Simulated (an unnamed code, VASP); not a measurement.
**Two plane-wave programs on HfSc2H6O6**

File POSCAR:

```
HfSc2H6O6
1.0
    2.9608080000      1.7094240000      4.6723630000
   -2.9608080000      1.7094240000      4.6723630000
    0.0000000000     -3.4188470000      4.6723630000
O Hf Sc H
6 1 2 6
Direct
    0.5870000000      0.8660000000      0.2900000000
    0.2900000000      0.5870000000      0.8660000000
    0.8660000000      0.2900000000      0.5870000000
    0.4130000000      0.1340000000      0.7100000000
    0.7100000000      0.4130000000      0.1340000000
    0.1340000000      0.7100000000      0.4130000000
    0.5000000000      0.5000000000      0.5000000000
    0.8323000000      0.8324000000      0.8323000000
    0.1677000000      0.1676000000      0.1677000000
    0.6400000000      0.9400000000      0.3700000000
    0.3700000000      0.6400000000      0.9400000000
    0.9400000000      0.3700000000      0.6400000000
    0.3600000000      0.0600000000      0.6300000000
    0.6300000000      0.3600000000      0.0600000000
    0.0600000000      0.6300000000      0.3600000000
```

File INCAR.step1:

```
ALGO = Normal ; EDIFF = 1E-4
ENCUT = 520 ; GGA = PE
ISMEAR = -1 ; LASPH = True
LCHARG = False ; LREAL = Auto
LWAVE = True ; NBANDS = 50
NELM = 60 ; PREC = Accurate
SIGMA = 0.1
```

Contents of INCAR.step2:

```
ALGO = Normal ; EDIFF = 1E-6
ENCUT = 520 ; ISIF = 2
ISMEAR = -1 ; ISTART = 1
LASPH = True ; LCHARG = False
LMIXTAU = True ; LREAL = Auto
LWAVE = False ; METAGGA = R2SCAN
NBANDS = 50 ; NELM = 60
PREC = Accurate ; SIGMA = 0.1
```

File KPOINTS:

```
k-points
0
Gamma
  5 5 5
```

Input for the unnamed code:

```yaml
crystal:
  lattice:
    - [2.960808, 1.709424, 4.672363]
    - [-2.960808, 1.709424, 4.672363]
    - [0.0, -3.418847, 4.672363]
  atoms:
    - { symbol: O, position: [0.587, 0.866, 0.29] }
    - { symbol: O, position: [0.29, 0.587, 0.866] }
    - { symbol: O, position: [0.866, 0.29, 0.587] }
    - { symbol: O, position: [0.413, 0.134, 0.71] }
    - { symbol: O, position: [0.71, 0.413, 0.134] }
    - { symbol: O, position: [0.134, 0.71, 0.413] }
    - { symbol: Hf, position: [0.5, 0.5, 0.5] }
    - { symbol: Sc, position: [0.8323, 0.8324, 0.8323] }
    - { symbol: Sc, position: [0.1677, 0.1676, 0.1677] }
    - { symbol: H, position: [0.64, 0.94, 0.37] }
    - { symbol: H, position: [0.37, 0.64, 0.94] }
    - { symbol: H, position: [0.94, 0.37, 0.64] }
    - { symbol: H, position: [0.36, 0.06, 0.63] }
    - { symbol: H, position: [0.63, 0.36, 0.06] }
    - { symbol: H, position: [0.06, 0.63, 0.36] }
  symmetry: { tolerance: 0.0003 }
kpoints:
  mp_grid: { grid: [5, 5, 5], shift: [0, 0, 0] }
magnetization:
  spin_polarized: false
scf:
  occupations: { method: fermi_dirac }
  lower_state_search: "off"
  max_iter: 200
hamiltonian:
  pseudopotentials: { kind: paw }
  xc: r2scan
basis:
  ecutwfc: 500
  fft_grid_basis: typed
output:
  forces: true
  stress: true
  eigenvalues: true
  bader: true
  populations: true
  elf: true
  write_potential: true
  volumetric_format: npy
  dos:
    e_range: [-12, 8]
    de: 0.05
    projected: { site_lists: { H: [H], Hf: [Hf], O: [O], Sc: [Sc] } }
checkpoint:
  read: saved_state
```

Alike in both runs: task single point; functional r2SCAN; k mesh 5 × 5 × 5; no spin polarisation.

|  | VASP | unnamed code |
| --- | --- | --- |
| version | VASP 6.6.1 | unnamed code |
| potentials or method | VASP PAW PBE potentials, release 64 (O, Hf_pv, Sc_sv, H) | PAW plane waves |
| plane-wave cutoff (eV) | 520 | 500 |
| occupations | fermi-dirac, width 0.1 eV | fermi-dirac |
| valence electrons in the cell | 74 | 90 |

```csv
,VASP,unnamed code,unnamed code less VASP
pressure (GPa),4.1,4.6,+0.54
"traceless stress, the component that is largest in VASP (GPa)",3.88,3.32,-0.553
rms of the force components (eV/Å),0.535,0.589,+0.0537
```

VASP's potentials were made for PBE, not for r2SCAN. Atom by atom the forces differ by 0.118 eV/Å (rms over components). VASP's potentials hold 74 valence electrons a cell and the unnamed code's 90, so a difference there can come from the potentials and not from the codes. The unnamed code's warnings: structure snapped to symmetry.

Neither program's run includes spin-orbit coupling.
